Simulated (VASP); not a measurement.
A run of VASP 6.6.1:

Contents of INCAR:

```
SYSTEM = ZnAt2
ALGO = Fast
EDIFF = 1E-6
EDIFFG = -0.01
ENCUT = 600
GGA = PS
IBRION = 2
ISIF = 4
ISMEAR = 0
LASPH = .True.
LCHARG = .False.
LREAL = .False.
LWAVE = .False.
NELM = 80
NSW = 60
PREC = Accurate
SIGMA = 0.05
```

File KPOINTS:

```
k-points
0
Gamma
  6 6 6
  0 0 0
```

The input POSCAR:

```
ZnAt2
1.0
    2.0641506121      1.1917379116     10.3694113868
   -2.0641506121      1.1917379116     10.3694113868
    0.0000000000     -2.3834758232     10.3694113868
Zn At
1 2
Direct
    0.0000000000      0.0000000000      0.0000000000
    0.2795138353      0.2795138353      0.2795138353
    0.7204861647      0.7204861647      0.7204861647
```

Potentials or basis: VASP PAW PBE potentials, release 64 (Zn, At).

Command:

```sh
$ cat potpaw_PBE.64/Zn/POTCAR potpaw_PBE.64/At/POTCAR > POTCAR
$ mpirun -np 1 vasp_std > vasp.out
```

Hardware: 1 thread of Intel(R) Xeon(R) Platinum 8488C (Sapphire Rapids), with other jobs on the host.

Task: How long does it take, and how much memory?

Result: Wall time 18 min on 1 thread of Intel(R) Xeon(R) Platinum 8488C (Sapphire Rapids), with other jobs on the host, peak memory 1.4 GiB. Counts: scf iterations 14, k points 32, ion steps 1.
